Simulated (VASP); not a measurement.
# Si (Fd-3m) in VASP: notebook

Si is run at these levels: HSE06, PBE; tasks: single point, relaxation of cell and atoms.

All numbers are computed with VASP 6.6.1; they aren't measurements. Logs are shortened: lines on timing, memory, paths and dates and some standing lists are left out, and cuts for length are marked.

**1. The cell of the first run**

Symmetry: Fd-3m, No. 227, cubic system. The conventional cell has a = 5.469 Å, b = 5.469 Å, c = 5.469 Å, α = 90.00°, β = 90.00°, γ = 90.00°. Si (site symmetry -43m) has 4 Si at 2.37 Å within 3.1 Å.

**2. Single point, HSE06**

POSCAR

```
Si
1.0
    0.0000000000      2.7346886907      2.7346886907
    2.7346886907      0.0000000000      2.7346886907
    2.7346886907      2.7346886907      0.0000000000
Si
2
Direct
    0.0000000000      0.0000000000      0.0000000000
    0.2500000000      0.2500000000      0.2500000000
```

INCAR.step1

```
ALGO = Normal
EDIFF = 1E-5
ENCUT = 450
GGA = PE
GGA_COMPAT = False
ISIF = 2
ISMEAR = 0
KPAR = 8
LASPH = True
LREAL = False
LWAVE = True
NBANDS = 11
NELM = 120
PREC = Accurate
SIGMA = 0.02
```

INCAR.step2

```
ALGO = Normal
EDIFF = 1E-6
ENCUT = 450
GGA = PE
GGA_COMPAT = False
HFSCREEN = 0.2079
ISIF = 2
ISMEAR = 0
ISTART = 1
KPAR = 8
LASPH = True
LCHARG = True
LHFCALC = True
LREAL = False
LVHAR = True
LWAVE = False
NBANDS = 11
NELM = 120
PREC = Accurate
PRECFOCK = Normal
SIGMA = 0.02
```

KPOINTS

```
k-points
0
Gamma
  8 8 8
```

Potentials or basis: VASP PAW PBE potentials, release 64 (Si).

On the command line:

```
$ cat potpaw_PBE.64/Si/POTCAR > POTCAR
$ cp INCAR.step1 INCAR
$ mpirun -np 8 vasp_std > vasp.out
$ cp INCAR.step2 INCAR
$ mpirun -np 8 vasp_std > vasp.out
```

OUTCAR:

```text
EDIFF = 1E-6
   ENCUT = 450
   GGA = PE
   HFSCREEN = 0.2079
   ISIF = 2
   ISMEAR = 0
   ISTART = 1
   LASPH = True
   LHFCALC = True
   LREAL = False
   NELM = 120
   PREC = Accurate
   PRECFOCK = Normal

 ion  position               nearest neighbor table
   1  0.000  0.000  0.000-   2 2.37   2 2.37   2 2.37   2 2.37
   2  0.250  0.250  0.250-   1 2.37   1 2.37   1 2.37   1 2.37

  LATTYP: Found a face centered cubic cell.
 ALAT       =     5.4693773814

  Lattice vectors:

 A1 = (   0.0000000000,   2.7346886907,   2.7346886907)
 A2 = (   2.7346886907,   0.0000000000,   2.7346886907)
 A3 = (   2.7346886907,   2.7346886907,   0.0000000000)

Analysis of symmetry for initial positions (statically):
=====================================================================
 Subroutine PRICEL returns:
 Original cell was already a primitive cell.

 Routine SETGRP: Setting up the symmetry group for a
 face centered cubic supercell.

 Subroutine GETGRP returns: Found 48 space group operations
 (whereof 24 operations were pure point group operations)
 out of a pool of 48 trial point group operations.

The static configuration has the point symmetry T_d .
 The point group associated with its full space group is O_h .

Analysis of symmetry for dynamics (positions and initial velocities):
=====================================================================
 Subroutine PRICEL returns:
 Original cell was already a primitive cell.

 Routine SETGRP: Setting up the symmetry group for a
 face centered cubic supercell.

 Subroutine GETGRP returns: Found 48 space group operations
 (whereof 24 operations were pure point group operations)
 out of a pool of 48 trial point group operations.

The dynamic configuration has the point symmetry T_d .
 The point group associated with its full space group is O_h .

 Subroutine INISYM returns: Found 48 space group operations
 (whereof 24 operations are pure point group operations),
 and found     1 'primitive' translations

----------------------------------------------------------------------------------------

                                     Primitive cell

  volume of cell :      40.9029

  direct lattice vectors                    reciprocal lattice vectors
     0.000000000  2.734688691  2.734688691    -0.182836168  0.182836168  0.182836168
     2.734688691  0.000000000  2.734688691     0.182836168 -0.182836168  0.182836168
     2.734688691  2.734688691  0.000000000     0.182836168  0.182836168 -0.182836168
[... 100 lines left out ...]
   EFERMI_NEDOS =   21; number of points for ismear=-14 and -15
   IALGO  =     38    algorithm
   IMIX   =      1    mixing-type and parameters
     AMIX     =   0.40;   BMIX     =  1.00
     AMIX_MAG =   1.60;   BMIX_MAG =  1.00
  volume/ion in A,a.u.               =      20.45       138.01
  Fermi-wavevector in a.u.,A,eV,Ry     =   0.950284  1.795777 12.286611  0.903040
  Thomas-Fermi vector in A             =   2.078647
   LORBIT       =      0    0 simple, 1 ext, 2 COOP (PROOUT), +10 PAW based schemes
   GGA     = PE    functional components
   LHFCALC =     T    Hartree Fock is set to
   PRECFOCK=normal    Normal, Fast or Accurate (Low or Medium for compatibility)
   ENCUT4O =  -1.0   cutoff for four orbital integrals eV
   NKREDX  =     1    reduce k-point grid by
   NKREDY  =     1    reduce k-point grid by
   NKREDZ  =     1    reduce k-point grid by
   AEXX    =    0.2500 exact exchange contribution
   HFSCREEN=    0.2079 screening length (either q_TF or 0.3 A-1)
   HFSCREENC=   0.2079 screening length for correlation (either q_TF or 0.3 A-1)
   ENCUTFOCK=  -1.0 apply spherical cutoff to Coloumb kernel
   IVDW    =     0    specifies the selected vdW correction
   LEPSILON=     F    determine dielectric tensor
   LRPA    =     F    only Hartree local field effects (RPA)
 non-spin polarized calculation
 Gauss-broadening in eV      SIGMA  =   0.02
  energy-cutoff  :      450.00
  volume of cell :       40.90
 maximum number of plane-waves:       905
  NGX = 24; NGY = 24; NGZ = 24

 number of electron       8.0000000 magnetization

 Free energy of the ion-electron system (eV)
  ---------------------------------------------------
  ext. energy  EPLUGINS =         0.00000000
  ---------------------------------------------------
  free energy    TOTEN  =       -12.54507454 eV

  energy without entropy =      -12.54507454  energy(sigma->0) =      -12.54507454

 E-fermi :   5.3785     XC(G=0):  -7.7857

 val. band max:        5.2621204195   @ k =   0.0000   0.0000   0.0000
 cond. band min:       6.4796217892   @ k =   0.3750   0.3750   0.0000
 fundamental gap:      1.2175013697
 Fermi energy:         5.3784533313

 k-point     1 :       0.0000    0.0000    0.0000
  band No.  band energies     occupation
      1      -7.8731      2.00000
      2       5.2621      2.00000
      3       5.2621      2.00000
      4       5.2621      2.00000
      5       8.5724      0.00000
      6       8.5724      0.00000
      7       8.5724      0.00000
      8       9.3134      0.00000
      9      13.9617      0.00000
     10      14.0279      0.00000
     11      14.0279      0.00000
[... 309 lines left out ...]
 k-point    24 :      -0.3750    0.2500    0.1250
  band No.  band energies     occupation
      1      -4.7457      2.00000
      2      -2.1646      2.00000
      3       1.5832      2.00000
      4       2.9734      2.00000
      5       9.0596      0.00000
      6       9.1292      0.00000
      7      12.0939      0.00000
      8      13.3361      0.00000
      9      13.6674      0.00000
     10      16.9318      0.00000
     11      18.0825      0.00000

 [... further k-points ...]

------------------------ aborting loop because EDIFF is reached ----------------------------------------

  FORCE on cell =-STRESS in cart. coord.  units (eV):
  Direction    XX          YY          ZZ          XY          YZ          ZX
  --------------------------------------------------------------------------------------
  -------------------------------------------------------------------------------------
  Total       -0.4817661     -0.4817661     -0.4817661     -0.0000000      0.0000000     -0.0000000
  in kB      -18.8709211    -18.8709211    -18.8709211     -0.0000000      0.0000000     -0.0000000
  external PRESSURE =     -18.8709211 kB  Pullay stress =       0.0000000 kB

 VOLUME and BASIS-vectors are now :
 -----------------------------------------------------------------------------
  energy-cutoff  :      450.00
  volume of cell :       40.90
      direct lattice vectors                 reciprocal lattice vectors
     0.000000000  2.734688691  2.734688691    -0.182836168  0.182836168  0.182836168
     2.734688691  0.000000000  2.734688691     0.182836168 -0.182836168  0.182836168
     2.734688691  2.734688691  0.000000000     0.182836168  0.182836168 -0.182836168

 POSITION                                       TOTAL-FORCE (eV/Angst)
 -----------------------------------------------------------------------------------
      0.00000      0.00000      0.00000        -0.000000     -0.000000      0.000000
      1.36734      1.36734      1.36734         0.000000      0.000000     -0.000000
 -----------------------------------------------------------------------------------
    total drift:                               -0.000037      0.000037     -0.000090

  FREE ENERGIE OF THE ION-ELECTRON SYSTEM (eV)
  ---------------------------------------------------
  free  energy   TOTEN  =       -12.5450745433 eV

  energy  without entropy=      -12.5450745433  energy(sigma->0) =      -12.54507454
```

OUTCAR.step1:

```text
EDIFF = 1E-5
   ENCUT = 450
   GGA = PE
   ISIF = 2
   ISMEAR = 0
[... 559 lines left out ...]
 -----------------------------------------------------------------------------------
      0.00000      0.00000      0.00000        -0.000000     -0.000000     -0.000000
      1.36734      1.36734      1.36734         0.000000      0.000000      0.000000
 -----------------------------------------------------------------------------------
    total drift:                                0.000000      0.000000     -0.000000

  FREE ENERGIE OF THE ION-ELECTRON SYSTEM (eV)
  ---------------------------------------------------
  free  energy   TOTEN  =       -10.8461135732 eV

  energy  without entropy=      -10.8461135732  energy(sigma->0) =      -10.84611357
```

Run time: 11 min. Hardware: 8 MPI ranks of Intel Xeon Platinum 8259CL at 2.50GHz (Skylake/Cascade Lake), shared host; peak memory 0.26 GiB.

Results:

```yaml
Free_energy: -12.5451 eV
Pressure: -1.9 GPa
Band_gap_on_the_k_mesh: 1.22 eV (least direct gap 3.31 eV)
```

Levels at points of the mesh, in eV from the valence-band top:
```csv
k point,band 2,band 3,band 4,band 5,band 6,band 7
"(0.00, 0.00, 0.00)",0.00,0.00,0.00,3.31,3.31,3.31
"(0.50, 0.00, 0.00)",-7.61,-1.29,-1.29,2.15,4.14,4.14
"(0.50, 0.50, 0.00)",-8.60,-3.07,-3.07,1.33,1.33,11.29
```

Caveat: the PAW data sets were made with another functional, which shifts forces and pressure a little.

(Continued in part 2 of 2.)
